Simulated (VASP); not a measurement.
A run of VASP 6.6.1 is set up as follows.

Contents of INCAR:

```
ALGO = Normal
EDIFF = 1E-7
EDIFFG = -0.005
ENCUT = 500
GGA = PS
GGA_COMPAT = F
IBRION = 2
ISIF = 3
ISMEAR = -1
LASPH = T
LCHARG = F
LREAL = F
LWAVE = F
NELM = 120
NELMIN = 4
NSW = 60
PREC = Accurate
PSTRESS = -12.0
SIGMA = 0.08
```

Contents of KPOINTS:

```
k-points
0
Gamma
  16 16 15
```

POSCAR

```
Al
1.0
    2.7599955974      0.0000000000      0.0000000000
   -1.3799977987      2.3902263017      0.0000000000
    0.0000000000      0.0000000000      2.5943958615
Al
1
Direct
    0.0000000000      0.0000000000      0.0000000000
```

Potentials or basis: VASP PAW PBE potentials, release 64 (Al).

Launch:

```console
$ cat potpaw_PBE.64/Al/POTCAR > POTCAR
$ mpirun -np 1 vasp_std > vasp.out
```

Task: Estimate the relaxed cell.

Result: a = 2.779 Å, b = 2.779 Å, c = 2.802 Å, α = 90.00°, β = 90.00°, γ = 120.00°.

Task: Predict the relaxed volume.

Result: 18.74 Å³/atom.

Final structure:
```
Al
1.0
     2.77924    0.00000    0.00000
    -1.38962    2.40689    0.00000
     0.00000    0.00000    2.80168
Al
1
Cartesian
  0.0000 0.0000 0.0000
```

Caveat: the cell is relaxed towards a set pressure, so the run minimises the enthalpy, not the energy; the PAW data sets were made with another functional, which shifts forces and pressure a little.

The PBEsol cell relaxation behind this took 45 s of wall time on one MPI rank of Intel Xeon 8481C. The host was shared with other jobs, which can slow a run.
